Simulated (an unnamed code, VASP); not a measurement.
**Two plane-wave programs on Sn2Bi2O**

```
Sn Bi O
1.0
     3.54620   -3.46951    0.00000
     3.54620    3.46951    0.00000
     0.00000    0.00000    5.76604
Sn Bi O
2 2 1
Direct
  0.27842 0.27842 0.50000
  0.72158 0.72158 0.50000
  0.00000 0.50000 0.99998
  0.50000 0.00000 0.00002
  0.00000 0.00000 0.50000
```

Alike in both runs: functional PBE; k mesh 3 × 3 × 2; occupations gaussian, width 0.15 eV; no spin polarisation.

The unnamed code relaxed the structure, and its values are those at the end. VASP's run is a single point on that final structure, the one shown.

|  | VASP | unnamed code |
| --- | --- | --- |
| version | VASP 6.6.1 | unnamed code |
| potentials or method | VASP PAW PBE potentials, release 64 (Sn_d, Bi_d, O) | scalar-relativistic, plane waves, PAW |
| plane-wave cutoff (eV) | 520 | 420 |
| valence electrons in the cell | 64 | 64 |

|  | VASP | unnamed code | unnamed code less VASP |
| --- | --- | --- | --- |
| gap on the k mesh at the Fermi level (eV) | none | none | - |
| pressure (GPa) | 0.2 | 0.2 | 0.00 |
| rms of the force components (eV/Å) | 0.017 | 0.004 | -0.0130 |

A gap of «none» marks a metal or a gap that the smearing closes.

The k mesh is coarse, so the values compare programs but aren't converged. Spin-orbit coupling is off throughout.

How long it took:

- unnamed code: 13 s of wall time on 1 thread of an AMD EPYC 9R45 (Zen 5), started by `dft run input.yaml --threads 1 --pin off --max-ram 2560MiB --backend cpu --events-out ev --progress --plain --runs-dir out`.

Each time is that of a single run on a host shared with other jobs, which can slow it. The unnamed code's time covers its whole relaxation, of 7 steps. The unnamed code was a development build. These times show the scale of the cost.
